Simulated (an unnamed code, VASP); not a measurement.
**AgO: VASP beside the unnamed code**

The input INCAR:

```
PREC = Accurate
ENCUT = 520
EDIFF = 1E-7
ISMEAR = 0
SIGMA = 0.15
LREAL = F
LASPH = T
NELM = 80
ALGO = Normal
ISIF = 2
LWAVE = F
LCHARG = F
GGA = PS
NBANDS = 16
```

File KPOINTS:

```
regular mesh
0
Gamma
  18 18 18
```

Contents of POSCAR:

```
AgO
1.0
    0.0000000000      2.4682000000      2.4682000000
    2.4682000000      0.0000000000      2.4682000000
    2.4682000000      2.4682000000      0.0000000000
Ag O
1 1
Direct
    0.0000000000      0.0000000000      0.0000000000
    0.7500000000      0.7500000000      0.7500000000
```

Input for the unnamed code:

```yaml
crystal:
  lattice:
    - [0.0, 2.4682, 2.4682]
    - [2.4682, 0.0, 2.4682]
    - [2.4682, 2.4682, 0.0]
  atoms:
    - { symbol: Ag, position: [0.0, 0.0, 0.0] }
    - { symbol: O, position: [0.75, 0.75, 0.75] }
basis:
  ecutwfc: 420
kpoints:
  mp_grid: { grid: [18, 18, 18] }
hamiltonian:
  xc: pbesol
scf:
  occupations: { method: gaussian, width: 0.15 }
output:
  forces: true
  stress: true
  eigenvalues: true
```

Change from the starting cell: strain +0.025 along x and y, +0.025 along z, atoms carried along.

Alike in both runs: task single point; functional PBEsol; k mesh 18 × 18 × 18; occupations gaussian, width 0.15 eV; no spin polarisation.

```csv
,VASP,unnamed code
version,VASP 6.6.1,unnamed code
potentials or method,"VASP PAW PBE potentials, release 64 (Ag, O)","scalar-relativistic, plane waves, PAW"
plane-wave cutoff (eV),520,420
valence electrons in the cell,17,25
```

|  | VASP | unnamed code | unnamed code less VASP |
| --- | --- | --- | --- |
| gap on the k mesh at the Fermi level (eV) | none | none | - |
| pressure (GPa) | 0.8 | 0.9 | +0.18 |

VASP's potentials were made for PBE, not for PBEsol. A gap of «none» marks a metal or a gap that the smearing closes. The functional is the same, so the differences come from potentials, cutoffs and numerics. VASP's potentials hold 17 valence electrons a cell and the unnamed code's 25, so a difference there can come from the potentials and not from the codes.

Time and hardware:

|  | VASP | unnamed code |
| --- | --- | --- |
| wall time | not given | 8.6 s |
| run on | 1 core | 1 thread |
| processor | Intel Xeon Platinum 8488C (Sapphire Rapids) | Arm Neoverse V1 |
| launch command | `mpirun -np 1 vasp_std > vasp.out` | `dft run input.yaml --threads 1 --pin off --max-ram 2560MiB --backend cpu --events-out ev --progress --plain --runs-dir out` |

Each time is that of a single run on a host shared with other jobs, which can slow it. A time includes anything else that the run computed. The unnamed code was a development build.
